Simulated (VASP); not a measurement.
# CoO: single point with PBEsol

CoO:

```xyz
2
Lattice="-1.5080 1.5080 2.1072 1.5080 -1.5080 2.1072 1.5080 1.5080 -2.1072" Properties=species:S:1:pos:R:3 pbc="T T T"
Co    0.0000    0.0000    0.0000
O     0.0000    0.0000    2.1072
```

```yaml
Program: VASP 6.6.1
Task: single point
Functional: PBEsol
Potentials_or_basis: VASP PAW PBE potentials, release 64 (Co_sv, O)
Cutoff: 700 eV
k_mesh: 10 × 10 × 10
Occupations: fermi-dirac, width 0.05 eV
Spin: collinear spin, ferromagnetic start
Starting_moments: "[1.5, 0.0] μB"
Fixed_moment: 1.5 μB
Dipole_correction: no
Further_INCAR_settings: ALGO = Normal; EDIFF = 1e-06; NBANDS = 22
```

The pressure is -22.0 GPa, the net moment is 1.50 μB per cell and the site moments are Co +1.41; O +0.03 μB. The valence electrons inside the program's atomic spheres are Co 14.95; O 4.91.

Stress tensor (GPa, compression positive):
```
-22.18   0.00   0.00
  0.00 -22.18   0.00
  0.00   0.00 -21.75
```

Run time: 97 s on 1 thread of Intel(R) Xeon(R) Platinum 8488C (Sapphire Rapids), with other jobs on the host, peak memory 0.24 GiB.

Caveat: the cell stands under tension; the PAW data sets were made with another functional, which shifts forces and pressure a little; the total moment is fixed, so each spin has its own Fermi level and the state may be an excited one; a cell with one magnetic atom can't hold antiferromagnetic order, which such compounds often take.
